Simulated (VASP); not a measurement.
# GaP in VASP: a series of runs, part 3 of 3

VASP 6.6.1. Earlier steps stand in the parts before.

## (6) Single point, PBE+D3(BJ) (layers slid over each other)

Input file INCAR:

```
SYSTEM = GaP
  PREC = Accurate
  ENCUT = 400
  EDIFF = 1E-6
  ISMEAR = 0
  SIGMA = 0.05
  LREAL = .False.
  LASPH = .True.
  NELM = 120
  ALGO = Normal
  ISIF = 2
  LWAVE = .False.
  LCHARG = .False.
  LDIPOL = .True.
  IDIPOL = 3
  DIPOL = 0.5 0.5 0.374
  GGA = PE
  IVDW = 12
  NBANDS = 26
  GGA_COMPAT = .False.
  NELMDL = -8
```

Input file KPOINTS:

```
regular mesh
0
Gamma
  9 9 1
  0 0 0
```

Input file POSCAR:

```
GaP
1.0
    3.8812079030      0.0000000000      0.0000000000
   -1.9406039515      3.3612246414      0.0000000000
    0.0000000000      0.0000000000     18.2936108563
Ga P
2 2
Direct
    0.3333333333      0.6666666667      0.2676784516
    0.4444444444      0.5555555556      0.5014652891
    0.6666666667      0.3333333333      0.2459875218
    0.7777777778      0.2222222222      0.4797743593
```

Potentials or basis: VASP PAW PBE potentials, release 64 (Ga_d, P).

Started as:

```console
$ cat potpaw_PBE.64/Ga_d/POTCAR potpaw_PBE.64/P/POTCAR > POTCAR
$ mpirun -np 1 vasp_std > vasp.out
```

OUTCAR:

```text
SYSTEM = GaP
   PREC = Accurate
   ENCUT = 400
   EDIFF = 1E-6
   ISMEAR = 0
   LREAL = .False.
   LASPH = .True.
   NELM = 120
   ISIF = 2
   GGA = PE
   IVDW = 12
   NELMDL = -8
 IVDW          = 12

 ion  position               nearest neighbor table
   1  0.333  0.667  0.268-   3 2.28   3 2.28   3 2.28
   2  0.444  0.556  0.501-   4 2.28   4 2.28   4 2.28
   3  0.667  0.333  0.246-   1 2.28   1 2.28   1 2.28
   4  0.778  0.222  0.480-   2 2.28   2 2.28   2 2.28

  LATTYP: Found a hexagonal cell.
 ALAT       =     3.8812079030
 C/A-ratio  =     4.7133808117

  Lattice vectors:

 A1 = (   3.8812079030,   0.0000000000,   0.0000000000)
 A2 = (  -1.9406039515,   3.3612246414,   0.0000000000)
 A3 = (   0.0000000000,   0.0000000000,  18.2936108563)

Analysis of symmetry for initial positions (statically):
=====================================================================
 Subroutine PRICEL returns:
 Original cell was already a primitive cell.

 Routine SETGRP: Setting up the symmetry group for a
 hexagonal supercell.

 Subroutine GETGRP returns: Found  2 space group operations
[... 175 lines left out ...]
 fundamental gap:      0.9235804914
 Fermi energy:        -1.3680155735

 k-point     1 :       0.0000    0.0000    0.0000
  band No.  band energies     occupation
      1     -17.0120      2.00000
      2     -16.8796      2.00000
      3     -16.8788      2.00000
      4     -16.8189      2.00000
      5     -16.8175      2.00000
      6     -16.2481      2.00000
[... 685 lines left out ...]
     25       4.9113      0.00000
     26       5.2474      0.00000

 [... further k-points ...]

------------------------ aborting loop because EDIFF is reached ----------------------------------------

 vacuum level on the upper side and lower side of the slab       (xc-potential included)        -0.771         0.724

 Edisp (eV)   -0.68316

 E8    (eV) :    -0.2971

  FORCE on cell =-STRESS in cart. coord.  units (eV):
  Direction    XX          YY          ZZ          XY          YZ          ZX
  --------------------------------------------------------------------------------------
  -------------------------------------------------------------------------------------
  Total      -0.33560    -0.37464    -0.21475    -0.03381    -0.10042     0.17392
  in kB      -2.25306    -2.51512    -1.44170    -0.22695    -0.67413     1.16763
  external pressure =       -2.07 kB  Pullay stress =        0.00 kB

 VOLUME and BASIS-vectors are now :
 -----------------------------------------------------------------------------
  energy-cutoff  :      400.00
  volume of cell :      238.65
      direct lattice vectors                 reciprocal lattice vectors
     3.881207903  0.000000000  0.000000000     0.257651748  0.148755306  0.000000000
    -1.940603951  3.361224641  0.000000000     0.000000000  0.297510612  0.000000000
     0.000000000  0.000000000 18.293610856     0.000000000  0.000000000  0.054663894

 POSITION                                       TOTAL-FORCE (eV/Angst)
 -----------------------------------------------------------------------------------
     -0.00000      2.24082      4.89681         0.009581     -0.005532      0.041268
      0.64687      1.86735      9.17361        -0.006635      0.003831      0.005879
      1.94060      1.12041      4.50000        -0.050781      0.029319     -0.014710
      2.58747      0.74694      8.77681         0.047835     -0.027618     -0.032437
 -----------------------------------------------------------------------------------
    total drift:                                0.001410     -0.000816     -0.000563

  FREE ENERGIE OF THE ION-ELECTRON SYSTEM (eV)
  ---------------------------------------------------
  free  energy   TOTEN  =       -17.1811053212 eV

  energy  without entropy=      -17.1811053212  energy(sigma->0) =      -17.18110532

 vacuum level on the upper side and lower side of the slab         2.459         4.013
```

OSZICAR:

```text
N       E                     dE             d eps       ncg     rms          rms(c)
DAV:   1     0.207049900761E+03    0.20705E+03   -0.14476E+04  1388   0.115E+03
DAV:   2     0.641319879889E+01   -0.20064E+03   -0.19370E+03  1514   0.277E+02
DAV:   3    -0.164039220985E+02   -0.22817E+02   -0.22664E+02  1628   0.994E+01
[... 17 lines left out ...]
DAV:  21    -0.164979070699E+02   -0.16733E-04   -0.12364E-06  1336   0.767E-03    0.276E-03
DAV:  22    -0.164979288553E+02   -0.21785E-04   -0.99945E-07  1102   0.309E-03    0.118E-03
DAV:  23    -0.164979388234E+02   -0.99681E-05   -0.31133E-07  1132   0.234E-03    0.561E-04
DAV:  24    -0.164979430605E+02   -0.42371E-05   -0.28374E-07  1018   0.177E-03    0.851E-04
DAV:  25    -0.164979433744E+02   -0.31396E-06   -0.39713E-08  1226   0.122E-03
   1 F= -.17181105E+02 E0= -.17181105E+02  d E =-.401949E-17
```

Wall time 2.9 min (1 thread of AMD EPYC 7R43 (Zen 3), shared host); peak memory 0.31 GiB.

Results:

```
Free energy                : -17.1811 eV
Largest force              : 0.064 eV/Å
Band gap on the k mesh     : 0.92 eV (least direct gap 1.18 eV)
Dispersion energy per atom : -0.171 eV
```

Forces on the atoms (eV/Å):
```
Ga   0.010 -0.006  0.041
Ga  -0.007  0.004  0.006
P   -0.051  0.029 -0.015
P    0.048 -0.028 -0.032
```

Caveat: the cell differs from its parent crystal (layers slid over each other).

## (7) The runs side by side

```csv
cell,gap on the mesh (eV),largest force (eV/Å)
"as given, atomic positions A",0.75,0.28
"as given, atomic positions B",0.88,0.09
"as given, atomic positions C",0.95,0.05
"as given, atomic positions D",0.83,0.27
"as given, atomic positions E",0.92,0.06
```

Alike in all rows: task single point; level PBE+D3(BJ); potentials or basis VASP PAW PBE potentials, release 64 (Ga_d, P); no spin polarisation; k mesh 9 × 9 × 1; cutoff (eV) 400; smearing gaussian 0.05 eV.

Total energies depend on the potentials used, so only differences within one code and one set of settings carry meaning.
